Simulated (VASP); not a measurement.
# ZnGa4O2 (P-3m1) in VASP: a series of runs

Runs on ZnGa4O2. Level: PBE. Tasks: single point.

Everything below comes from runs of VASP 6.6.1. Logs are shortened: lines on timing, memory, paths and dates and some standing lists are left out, and cuts for length are marked.

## (1) The cell of the first run

It takes space group P-3m1 (No. 164, trigonal). Conventional cell: a = 3.005 Å, b = 3.005 Å, c = 15.632 Å, α = 90.00°, β = 90.00°, γ = 120.00°. Zn (site symmetry -3m) has 6 Ga at 2.85 Å and 6 Zn at 3.01 Å and 2 O at 3.11 Å within 3.8 Å. Within 2.6 Å of Ga (site symmetry 3m) lie 3 O at 1.93 Å. Ga (site symmetry 3m) has 9 Ga at 3.01 to 3.05 Å and 3 O at 3.86 Å within 4.0 Å. Within 2.6 Å of O (site symmetry 3m) lie 3 Ga at 1.93 Å.

The cell was generated, and may not be a known phase.

## (2) Single point, PBE

File INCAR:

```
  PREC = Accurate
  ENCUT = 520
  EDIFF = 1E-6
  ISMEAR = 0
  SIGMA = 0.1
  LREAL = False
  LASPH = True
  NELM = 60
  ALGO = Normal
  ISIF = 2
  LWAVE = False
  LCHARG = False
  GGA = PE
  NBANDS = 47
```

File KPOINTS:

```
regular mesh
0
Gamma
  12 12 2
```

File POSCAR:

```
ZnGa4O2
1.0
    3.0052471380      0.0000000000      0.0000000000
   -1.5026235690      2.6026203662      0.0000000000
    0.0000000000      0.0000000000     15.6316251017
Zn Ga O
1 4 2
Direct
    0.0000000000      0.0000000000      0.5000000000
    0.3333333333      0.6666666667      0.3552400685
    0.6666666667      0.3333333333      0.6447599315
    0.6666666667      0.3333333333      0.9197726641
    0.3333333333      0.6666666667      0.0802273359
    0.0000000000      0.0000000000      0.3008630995
    0.0000000000      0.0000000000      0.6991369005
```

Potentials or basis: VASP PAW PBE potentials, release 64 (Zn, Ga_d, O).

Started as:

```bash
> cat potpaw_PBE.64/Zn/POTCAR potpaw_PBE.64/Ga_d/POTCAR potpaw_PBE.64/O/POTCAR > POTCAR
> mpirun -np 1 vasp_std > vasp.out
```

OUTCAR:

```text
PREC = Accurate
   ENCUT = 520
   EDIFF = 1E-6
   ISMEAR = 0
   LREAL = False
   LASPH = True
   NELM = 60
   ISIF = 2
   GGA = PE

 ion  position               nearest neighbor table
   1  0.000  0.000  0.500-   2 2.85   3 2.85   3 2.85   2 2.85   3 2.85   2 2.85
   2  0.333  0.667  0.355-   6 1.93   6 1.93   6 1.93   1 2.85   1 2.85   1 2.85
   3  0.667  0.333  0.645-   7 1.93   7 1.93   7 1.93   1 2.85   1 2.85   1 2.85
   4  0.667  0.333  0.920-
   5  0.333  0.667  0.080-
   6  0.000  0.000  0.301-   2 1.93   2 1.93   2 1.93
   7  0.000  0.000  0.699-   3 1.93   3 1.93   3 1.93

  LATTYP: Found a hexagonal cell.
 ALAT       =     3.0052471380
 C/A-ratio  =     5.2014441355

  Lattice vectors:

 A1 = (   3.0052471380,   0.0000000000,   0.0000000000)
 A2 = (  -1.5026235690,   2.6026203662,   0.0000000000)
 A3 = (   0.0000000000,   0.0000000000,  15.6316251017)

Analysis of symmetry for initial positions (statically):
=====================================================================
 Subroutine PRICEL returns:
 Original cell was already a primitive cell.

 Routine SETGRP: Setting up the symmetry group for a
 hexagonal supercell.

 Subroutine GETGRP returns: Found 12 space group operations
 (whereof 12 operations were pure point group operations)
 out of a pool of 24 trial point group operations.

The static configuration has the point symmetry D_3d.

Analysis of symmetry for dynamics (positions and initial velocities):
=====================================================================
 Subroutine PRICEL returns:
 Original cell was already a primitive cell.

 Routine SETGRP: Setting up the symmetry group for a
 hexagonal supercell.

 Subroutine GETGRP returns: Found 12 space group operations
 (whereof 12 operations were pure point group operations)
 out of a pool of 24 trial point group operations.

The dynamic configuration has the point symmetry D_3d.

 Subroutine INISYM returns: Found 12 space group operations
 (whereof 12 operations are pure point group operations),
 and found     1 'primitive' translations

----------------------------------------------------------------------------------------

                                     Primitive cell
[... 95 lines left out ...]
   ISPIN  =      1    spin polarized calculation?
   LNONCOLLINEAR =      F non collinear calculations
   LSORBIT =      F    spin-orbit coupling
   LASPH  =      T    aspherical Exc in radial PAW
   ENCUT  =  520.0 eV  38.22 Ry    6.18 a.u.   5.59  5.59 29.06*2*pi/ulx,y,z
   NELM   =     60;   NELMIN=  2; NELMDL= -5     # of ELM steps
   EDIFF  = 0.1E-05   stopping-criterion for ELM
   LREAL  =      F    real-space projection
   EDIFFG = 0.1E-04   stopping-criterion for IOM
   NSW    =      0    number of steps for IOM
   IBRION =     -1    ionic relax: 0-MD 1-quasi-New 2-CG
   NFREE  =      0    steps in history (QN), initial steepest desc. (CG)
   ISIF   =      2    stress and relaxation
   ISYM   =      2    0-nonsym 1-usesym 2-fastsym
   POTIM  = 0.5000    time-step for ionic-motion
   TEBEG  =    0.0;   TEEND  =   0.0 temperature during run
   PSTRESS=    0.0 pullay stress
   NELECT =      76.0000    total number of electrons
   NUPDOWN=      -1.0000    fix difference up-down
   EMIN   =  10.00;   EMAX   =-10.00  energy-range for DOS
   EFERMI =   0.00;   METHOD = LEGACY
   ISMEAR =     0;   SIGMA  =   0.10  broadening in eV -4-tet -1-fermi 0-gaus
   EFERMI_NEDOS =   21; number of points for ismear=-14 and -15
   IALGO  =     38    algorithm
   IMIX   =      4    mixing-type and parameters
     AMIX     =   0.40;   BMIX     =  1.00
     AMIX_MAG =   1.60;   BMIX_MAG =  1.00
  volume/ion in A,a.u.               =      17.47       117.87
  Fermi-wavevector in a.u.,A,eV,Ry     =   1.397165  2.640259 26.559519  1.952070
  Thomas-Fermi vector in A             =   2.520448
   LORBIT       =      0    0 simple, 1 ext, 2 COOP (PROOUT), +10 PAW based schemes
   GGA     = PE    functional components
   LHFCALC =     F    Hartree Fock is set to
   AEXX    =    0.0000 exact exchange contribution
   IVDW    =     0    specifies the selected vdW correction
   LEPSILON=     F    determine dielectric tensor
   LRPA    =     F    only Hartree local field effects (RPA)
 non-spin polarized calculation
 Gauss-broadening in eV      SIGMA  =   0.10
  energy-cutoff  :      520.00
  volume of cell :      122.26
 maximum number of plane-waves:      3347
 NGX is ok and might be reduce to    24
   NGX = 11   NGY = 11   NGZ = 59

 number of electron      76.0000004 magnetization

 Free energy of the ion-electron system (eV)
  ---------------------------------------------------
  ext. energy  EPLUGINS =         0.00000000
  ---------------------------------------------------
  free energy    TOTEN  =       -27.01590137 eV

  energy without entropy =      -27.00707183  energy(sigma->0) =      -27.01148660

 E-fermi :   3.8439     XC(G=0): -10.0840

 val. band max:        3.8335364205   @ k =   0.3333   0.2500   0.5000
 cond. band min:       3.8445886977   @ k =   0.3333   0.2500   0.0000
 fundamental gap:      0.0110522771
 Fermi energy:         3.8438590205

 k-point     1 :       0.0000    0.0000    0.0000
  band No.  band energies     occupation
      1     -16.6837      2.00000
      2     -16.6806      2.00000
      3     -11.6789      2.00000
      4     -11.6789      2.00000
      5     -11.6785      2.00000
      6     -11.6785      2.00000
[... 1189 lines left out ...]
     46      10.4139      0.00000
     47      10.4556      0.00000

 [... further k-points ...]
[... 5 lines left out ...]
  --------------------------------------------------------------------------------------
  -------------------------------------------------------------------------------------
  Total        0.2671925      0.2671925      0.1056560     -0.0000000      0.0000000     -0.0000000
  in kB        3.5013835      3.5013835      1.3845534     -0.0000000      0.0000000     -0.0000000
  external PRESSURE =       2.7957735 kB  Pullay stress =       0.0000000 kB

 VOLUME and BASIS-vectors are now :
 -----------------------------------------------------------------------------
  energy-cutoff  :      520.00
  volume of cell :      122.26
      direct lattice vectors                 reciprocal lattice vectors
     3.005247138  0.000000000  0.000000000     0.332751336  0.192114073  0.000000000
    -1.502623569  2.602620366  0.000000000     0.000000000  0.384228147  0.000000000
     0.000000000  0.000000000 15.631625102     0.000000000  0.000000000  0.063972875

 POSITION                                       TOTAL-FORCE (eV/Angst)
 -----------------------------------------------------------------------------------
      0.00000      0.00000      7.81581        -0.000000     -0.000000      0.000000
     -0.00000      1.73508      5.55298         0.000000      0.000000      0.053880
      1.50262      0.86754     10.07865        -0.000000     -0.000000     -0.053880
      1.50262      0.86754     14.37754         0.000000     -0.000000     -0.005853
     -0.00000      1.73508      1.25408        -0.000000     -0.000000      0.005853
      0.00000      0.00000      4.70298        -0.000000      0.000000     -0.060634
      0.00000      0.00000     10.92865         0.000000     -0.000000      0.060634
 -----------------------------------------------------------------------------------
    total drift:                                0.000000     -0.000000      0.000000

  FREE ENERGIE OF THE ION-ELECTRON SYSTEM (eV)
  ---------------------------------------------------
  free  energy   TOTEN  =       -27.0159013706 eV

  energy  without entropy=      -27.0070718287  energy(sigma->0) =      -27.01148660
```

OSZICAR:

```text
N       E                     dE             d eps       ncg     rms          rms(c)
DAV:   1     0.791221878920E+03    0.79122E+03   -0.35928E+04  3739   0.282E+03
DAV:   2     0.124749498165E+03   -0.66647E+03   -0.63678E+03  3676   0.707E+02
DAV:   3    -0.188410453649E+02   -0.14359E+03   -0.13914E+03  4146   0.220E+02
DAV:   4    -0.306533466347E+02   -0.11812E+02   -0.11697E+02  4669   0.635E+01
DAV:   5    -0.309649213309E+02   -0.31157E+00   -0.31095E+00  4164   0.980E+00    0.114E+01
DAV:   6    -0.271164398204E+02    0.38485E+01   -0.19586E+01  6062   0.407E+01    0.526E+00
DAV:   7    -0.270673805651E+02    0.49059E-01   -0.34244E+00  4137   0.119E+01    0.296E+00
DAV:   8    -0.270317468475E+02    0.35634E-01   -0.55774E-01  4617   0.495E+00    0.181E+00
DAV:   9    -0.270220054467E+02    0.97414E-02   -0.13407E-01  4080   0.279E+00    0.581E-01
DAV:  10    -0.270160501449E+02    0.59553E-02   -0.17720E-02  4983   0.121E+00    0.253E-01
DAV:  11    -0.270157760495E+02    0.27410E-03   -0.52303E-03  4648   0.356E-01    0.113E-01
DAV:  12    -0.270158846372E+02   -0.10859E-03   -0.11852E-03  4179   0.236E-01    0.373E-02
DAV:  13    -0.270158897532E+02   -0.51160E-05   -0.31596E-04  5481   0.128E-01    0.146E-02
DAV:  14    -0.270158992370E+02   -0.94839E-05   -0.36919E-05  3997   0.366E-02    0.948E-03
DAV:  15    -0.270159011166E+02   -0.18796E-05   -0.76423E-06  3781   0.256E-02    0.312E-03
DAV:  16    -0.270159013706E+02   -0.25401E-06   -0.27571E-06  3607   0.917E-03
   1 F= -.27015901E+02 E0= -.27011487E+02  d E =-.882954E-02
```

stdout:

```text
POSCAR found type information on POSCAR ZnGaO
 POSCAR found :  3 types and       7 ions
 scaLAPACK will be used
 LDA part: xc-table for (Slater+PW92), standard interpolation
 POSCAR, INCAR and KPOINTS ok, starting setup
 FFT: planning ... GRIDC
 FFT: planning ... GRID_SOFT
 FFT: planning ... GRID
 WAVECAR not read
 entering main loop
```

Wall time 2 min (1 thread of Intel Xeon 6975P-C (Granite Rapids), shared host); peak memory 0.36 GiB.

What came out:

- Free energy: -27.0159 eV
- Pressure: 0.3 GPa
- Largest force: 0.061 eV/Å
- Band gap on the k mesh: zero (bands 38 and 39 overlap by 1.94 eV)

Forces on the atoms (eV/Å):
```
Zn   0.000  0.000  0.000
Ga   0.000  0.000  0.054
Ga   0.000  0.000 -0.054
Ga   0.000  0.000 -0.006
Ga   0.000  0.000  0.006
O    0.000  0.000 -0.061
O    0.000  0.000  0.061
```

Stress tensor (GPa, compression positive):
```
0.35 0.00 0.00
0.00 0.35 0.00
0.00 0.00 0.14
```

(Part 1 of 2 ends here.)

The gap in the log of VASP goes by the Fermi energy; the results here count the filled bands.